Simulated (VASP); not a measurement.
# HF (Fd-3m) in VASP: single point with PBE

Aim: the single point of HF with PBE.

Everything below comes from runs of VASP 6.6.1. Logs are shortened: lines on timing, memory, paths and dates and some standing lists are left out, and cuts for length are marked.

## 1. The cell of the first run

The structure is cubic, space group Fd-3m (No. 227). Conventional cell: a = 5.431 Å, b = 5.431 Å, c = 5.431 Å, α = 90.00°, β = 90.00°, γ = 90.00°. H (site symmetry -43m) has 4 H at 2.35 Å and 10 F at 2.35 to 2.72 Å within 3.1 Å. F (site symmetry -43m) has 10 H at 2.35 to 2.72 Å and 4 F at 2.35 Å within 3.1 Å.

## 2. Single point, PBE

INCAR reads:

```
ALGO     = Normal         # electronic algorithm
EDIFF    = 1E-6           # SCF threshold, eV
ENCUT    = 600            # plane-wave cutoff, eV
GGA      = PE             # functional
GGA_COMPAT= False        
ISIF     = 2              # what is computed and relaxed
ISMEAR   = 0              # smearing method
LASPH    = True           # aspherical terms in the spheres
LCHARG   = False          # write CHGCAR
LREAL    = False          # projectors in reciprocal space
LWAVE    = False          # write WAVECAR
NBANDS   = 16             # bands
NELM     = 120            # most SCF steps
PREC     = Accurate       # precision mode
SIGMA    = 0.1            # smearing width, eV
```

KPOINTS reads:

```
k-points
0
Gamma
  6 6 6
```

POSCAR reads:

```
HF
1.0
    0.0000000000      2.7156759427      2.7156759427
    2.7156759427      0.0000000000      2.7156759427
    2.7156759427      2.7156759427      0.0000000000
H F
2 2
Direct
    0.5000000000      0.5000000000      0.5000000000
    0.7500000000      0.7500000000      0.7500000000
    0.0000000000      0.0000000000      0.0000000000
    0.2500000000      0.2500000000      0.2500000000
```

Potentials or basis: VASP PAW PBE potentials, release 64 (H, F).

Launch:

```bash
$ cat potpaw_PBE.64/H/POTCAR potpaw_PBE.64/F/POTCAR > POTCAR
$ mpirun -np 1 vasp_std > vasp.out
```

OUTCAR:

```text
EDIFF = 1E-6
   ENCUT = 600
   GGA = PE
   ISIF = 2
   ISMEAR = 0
   LASPH = True
   LREAL = False
   NELM = 120
   PREC = Accurate

 ion  position               nearest neighbor table
   1  0.500  0.500  0.500-
   2  0.750  0.750  0.750-
   3  0.000  0.000  0.000-
   4  0.250  0.250  0.250-

  LATTYP: Found a face centered cubic cell.
 ALAT       =     5.4313518854

  Lattice vectors:

 A1 = (   0.0000000000,   2.7156759427,   2.7156759427)
 A2 = (   2.7156759427,   0.0000000000,   2.7156759427)
 A3 = (   2.7156759427,   2.7156759427,   0.0000000000)

Analysis of symmetry for initial positions (statically):
=====================================================================
 Subroutine PRICEL returns:
 Original cell was already a primitive cell.

 Routine SETGRP: Setting up the symmetry group for a
 face centered cubic supercell.

 Subroutine GETGRP returns: Found 48 space group operations
 (whereof 24 operations were pure point group operations)
 out of a pool of 48 trial point group operations.

The static configuration has the point symmetry T_d .
 The point group associated with its full space group is O_h .

Analysis of symmetry for dynamics (positions and initial velocities):
=====================================================================
 Subroutine PRICEL returns:
 Original cell was already a primitive cell.

 Routine SETGRP: Setting up the symmetry group for a
 face centered cubic supercell.

 Subroutine GETGRP returns: Found 48 space group operations
 (whereof 24 operations were pure point group operations)
 out of a pool of 48 trial point group operations.

The dynamic configuration has the point symmetry T_d .
 The point group associated with its full space group is O_h .

 Subroutine INISYM returns: Found 48 space group operations
 (whereof 24 operations are pure point group operations),
 and found     1 'primitive' translations

----------------------------------------------------------------------------------------

                                     Primitive cell

  volume of cell :      40.0557

  direct lattice vectors                    reciprocal lattice vectors
     0.000000000  2.715675943  2.715675943    -0.184116224  0.184116224  0.184116224
     2.715675943  0.000000000  2.715675943     0.184116224 -0.184116224  0.184116224
     2.715675943  2.715675943  0.000000000     0.184116224  0.184116224 -0.184116224

  length of vectors
     3.840545749  3.840545749  3.840545749     0.318898654  0.318898654  0.318898654

  position of ions in fractional coordinates (direct lattice)
     0.500000000  0.500000000  0.500000000
     0.750000000  0.750000000  0.750000000
     0.000000000  0.000000000  0.000000000
     0.250000000  0.250000000  0.250000000

  ion indices of the primitive-cell ions
   primitive index   ion index
                 1           1
                 2           2
                 3           3
                 4           4

----------------------------------------------------------------------------------------

 KPOINTS: k-points

Automatic generation of k-mesh.
 Grid dimensions read from file:
 generate k-points for:    6    6    6

 Generating k-lattice:

  Cartesian coordinates                     Fractional coordinates (reciprocal lattice)
    -0.030686037  0.030686037  0.030686037     0.166666667  0.000000000  0.000000000
     0.030686037 -0.030686037  0.030686037     0.000000000  0.166666667  0.000000000
     0.030686037  0.030686037 -0.030686037     0.000000000  0.000000000  0.166666667

  Length of vectors
     0.053149776  0.053149776  0.053149776

  Shift w.r.t. Gamma in fractional coordinates (k-lattice)
     0.000000000  0.000000000  0.000000000

 Subroutine IBZKPT returns following result:
 ===========================================

 Found     16 irreducible k-points:

 Following reciprocal coordinates:
            Coordinates               Weight
  0.000000  0.000000  0.000000      1.000000
  0.166667  0.000000  0.000000      8.000000
  0.333333  0.000000  0.000000      8.000000
  0.500000  0.000000  0.000000      4.000000
  0.166667  0.166667  0.000000      6.000000
  0.333333  0.166667  0.000000     24.000000
[... 8 lines left out ...]
 -0.333333  0.333333  0.166667     24.000000
 -0.333333  0.500000  0.166667     12.000000
   k-points           NKPTS =     16   k-points in BZ     NKDIM =     16   number of bands    NBANDS=     16
   number of dos      NEDOS =    301   number of ions     NIONS =      4
   total plane-waves  NPLWV =  32768
   dimension x,y,z NGX =    32 NGY =   32 NGZ =   32
   dimension x,y,z NGXF=    64 NGYF=   64 NGZF=   64
   ions per type =               2   2
   NGX,Y,Z   is equivalent  to a cutoff of  13.85, 13.85, 13.85 a.u.
   NGXF,Y,Z  is equivalent  to a cutoff of  27.70, 27.70, 27.70 a.u.
 SYSTEM =  unknown system
   PREC   = accura    normal or accurate (medium, high low for compatibility)
   ISTART =      0    job   : 0-new  1-cont  2-samecut
   ICHARG =      2    charge: 1-file 2-atom 10-const
   ISPIN  =      1    spin polarized calculation?
   LNONCOLLINEAR =      F non collinear calculations
   LSORBIT =      F    spin-orbit coupling
   LASPH  =      T    aspherical Exc in radial PAW
   ENCUT  =  600.0 eV  44.10 Ry    6.64 a.u.   7.67  7.67  7.67*2*pi/ulx,y,z
   NELM   =    120;   NELMIN=  2; NELMDL= -5     # of ELM steps
   EDIFF  = 0.1E-05   stopping-criterion for ELM
   LREAL  =      F    real-space projection
   EDIFFG = 0.1E-04   stopping-criterion for IOM
   NSW    =      0    number of steps for IOM
   IBRION =     -1    ionic relax: 0-MD 1-quasi-New 2-CG
   NFREE  =      0    steps in history (QN), initial steepest desc. (CG)
   ISIF   =      2    stress and relaxation
   ISYM   =      2    0-nonsym 1-usesym 2-fastsym
   POTIM  = 0.5000    time-step for ionic-motion
   TEBEG  =    0.0;   TEEND  =   0.0 temperature during run
   PSTRESS=    0.0 pullay stress
   NELECT =      16.0000    total number of electrons
   NUPDOWN=      -1.0000    fix difference up-down
   EMIN   =  10.00;   EMAX   =-10.00  energy-range for DOS
   EFERMI =   0.00;   METHOD = LEGACY
   ISMEAR =     0;   SIGMA  =   0.10  broadening in eV -4-tet -1-fermi 0-gaus
   EFERMI_NEDOS =   21; number of points for ismear=-14 and -15
   IALGO  =     38    algorithm
   IMIX   =      4    mixing-type and parameters
     AMIX     =   0.40;   BMIX     =  1.00
     AMIX_MAG =   1.60;   BMIX_MAG =  1.00
  volume/ion in A,a.u.               =      10.01        67.58
  Fermi-wavevector in a.u.,A,eV,Ry     =   1.205666  2.278378 19.777832  1.453630
  Thomas-Fermi vector in A             =   2.341355
   LORBIT       =      0    0 simple, 1 ext, 2 COOP (PROOUT), +10 PAW based schemes
   GGA     = PE    functional components
   LHFCALC =     F    Hartree Fock is set to
   AEXX    =    0.0000 exact exchange contribution
   IVDW    =     0    specifies the selected vdW correction
   LEPSILON=     F    determine dielectric tensor
   LRPA    =     F    only Hartree local field effects (RPA)
 non-spin polarized calculation
 Gauss-broadening in eV      SIGMA  =   0.10
  energy-cutoff  :      600.00
  volume of cell :       40.06
 maximum number of plane-waves:      1363
 NGX is ok and might be reduce to    32
   NGX = 15   NGY = 15   NGZ = 15

 number of electron      15.9999988 magnetization

 Free energy of the ion-electron system (eV)
  ---------------------------------------------------
  ext. energy  EPLUGINS =         0.00000000
  ---------------------------------------------------
  free energy    TOTEN  =        -6.46561164 eV

  energy without entropy =       -6.45702513  energy(sigma->0) =       -6.46131838

 E-fermi :  -3.3000     XC(G=0):  -8.6482

 val. band max:       -3.3539358708   @ k =   0.1667   0.0000   0.0000
 cond. band min:      -3.2923975210   @ k =   0.5000   0.5000   0.0000
 fundamental gap:      0.0615383499
 Fermi energy:        -3.3000422628

 k-point     1 :       0.0000    0.0000    0.0000
  band No.  band energies     occupation
      1     -24.0766      2.00000
      2     -22.5490      2.00000
      3      -5.4289      2.00000
      4      -5.1383      2.00000
      5      -5.1383      2.00000
      6      -5.1383      2.00000
[... 8 lines left out ...]
     15      14.4140      0.00000
     16      14.4140      0.00000

 k-point     2 :       0.1667    0.0000    0.0000
  band No.  band energies     occupation
      1     -23.9977      2.00000
      2     -22.6243      2.00000
      3      -6.0660      2.00000
      4      -5.2481      2.00000
      5      -5.2481      2.00000
      6      -4.9071      2.00000
[... 8 lines left out ...]
     15      14.9029      0.00000
     16      14.9029      0.00000

 k-point     3 :       0.3333    0.0000    0.0000
  band No.  band energies     occupation
      1     -23.8058      2.00000
      2     -22.8083      2.00000
      3      -6.8599      2.00000
      4      -5.4237      2.00000
      5      -5.4237      2.00000
      6      -4.1682      2.00000
[... 8 lines left out ...]
     15      15.6033      0.00000
     16      15.7743      0.00000

 k-point     4 :       0.5000    0.0000    0.0000
  band No.  band energies     occupation
      1     -23.6762      2.00000
      2     -22.9335      2.00000
      3      -7.1579      2.00000
      4      -5.4976      2.00000
      5      -5.4976      2.00000
      6      -3.7291      2.00000
[... 8 lines left out ...]
     15      15.9369      0.00000
     16      16.7638      0.00000
[... 172 lines left out ...]
 k-point    14 :       0.5000    0.3333    0.1667
  band No.  band energies     occupation
      1     -23.6301      2.00000
      2     -22.9784      2.00000
      3      -6.8341      2.00000
      4      -5.8435      2.00000
      5      -5.0762      2.00000
      6      -4.7639      2.00000
[... 8 lines left out ...]
     15      16.4566      0.00000
     16      17.3021      0.00000

 k-point    15 :      -0.3333    0.3333    0.1667
  band No.  band energies     occupation
      1     -23.4888      2.00000
      2     -23.1166      2.00000
      3      -6.9589      2.00000
      4      -6.0215      2.00000
      5      -5.0582      2.00000
      6      -4.4096      2.00000
[... 8 lines left out ...]
     15      16.3641      0.00000
     16      16.8137      0.00000

 k-point    16 :      -0.3333    0.5000    0.1667
  band No.  band energies     occupation
      1     -23.3021      2.00000
      2     -23.3021      2.00000
      3      -6.4807      2.00000
      4      -6.4807      2.00000
      5      -4.9066      2.00000
      6      -4.9066      2.00000
[... 8 lines left out ...]
     15      16.8050      0.00000
     16      16.8050      0.00000

------------------------ aborting loop because EDIFF is reached ----------------------------------------

  FORCE on cell =-STRESS in cart. coord.  units (eV):
  Direction    XX          YY          ZZ          XY          YZ          ZX
  --------------------------------------------------------------------------------------
  -------------------------------------------------------------------------------------
  Total       -3.0417148     -3.0417148     -3.0417148      0.0000000      0.0000000      0.0000000
  in kB     -121.6648817   -121.6648817   -121.6648817      0.0000000      0.0000000      0.0000000
  external PRESSURE =    -121.6648817 kB  Pullay stress =       0.0000000 kB

 VOLUME and BASIS-vectors are now :
 -----------------------------------------------------------------------------
  energy-cutoff  :      600.00
  volume of cell :       40.06
      direct lattice vectors                 reciprocal lattice vectors
     0.000000000  2.715675943  2.715675943    -0.184116224  0.184116224  0.184116224
     2.715675943  0.000000000  2.715675943     0.184116224 -0.184116224  0.184116224
     2.715675943  2.715675943  0.000000000     0.184116224  0.184116224 -0.184116224

 POSITION                                       TOTAL-FORCE (eV/Angst)
 -----------------------------------------------------------------------------------
      2.71568      2.71568      2.71568         0.000000      0.000000      0.000000
      4.07351      4.07351      4.07351        -0.000000      0.000000      0.000000
      0.00000      0.00000      0.00000        -0.000000     -0.000000     -0.000000
      1.35784      1.35784      1.35784         0.000000     -0.000000      0.000000
 -----------------------------------------------------------------------------------
    total drift:                               -0.000000      0.000000      0.000000

  FREE ENERGIE OF THE ION-ELECTRON SYSTEM (eV)
  ---------------------------------------------------
  free  energy   TOTEN  =        -6.4656116383 eV

  energy  without entropy=       -6.4570251295  energy(sigma->0) =       -6.46131838
```

Run time: 9.6 s. Hardware: 1 thread of Intel Xeon (Emerald Rapids), shared host; peak memory 0.17 GiB.

Results:

- Free energy: -6.4656 eV
- Pressure: -12.2 GPa
- Band gap on the k mesh: zero (bands 8 and 9 overlap by 0.72 eV)

Levels at points of the mesh, in eV from the Fermi level:
| k point | band 5 | band 6 | band 7 | band 8 | band 9 | band 10 | band 11 | band 12 |
| --- | --- | --- | --- | --- | --- | --- | --- | --- |
| (0.00, 0.00, 0.00) | -1.84 | -1.84 | -0.71 | -0.71 | -0.71 | 3.13 | 15.31 | 15.31 |
| (0.50, 0.00, 0.00) | -2.20 | -0.43 | -0.37 | -0.37 | 1.01 | 1.35 | 12.45 | 13.60 |
| (0.50, 0.50, 0.00) | -2.39 | -2.39 | 0.01 | 0.01 | 1.28 | 1.28 | 13.77 | 13.77 |

Caveat: the cell stands under tension; the nearest neighbours stand farther apart than a usual bond.

The gap in the log of VASP goes by the Fermi energy; the results here count the filled bands.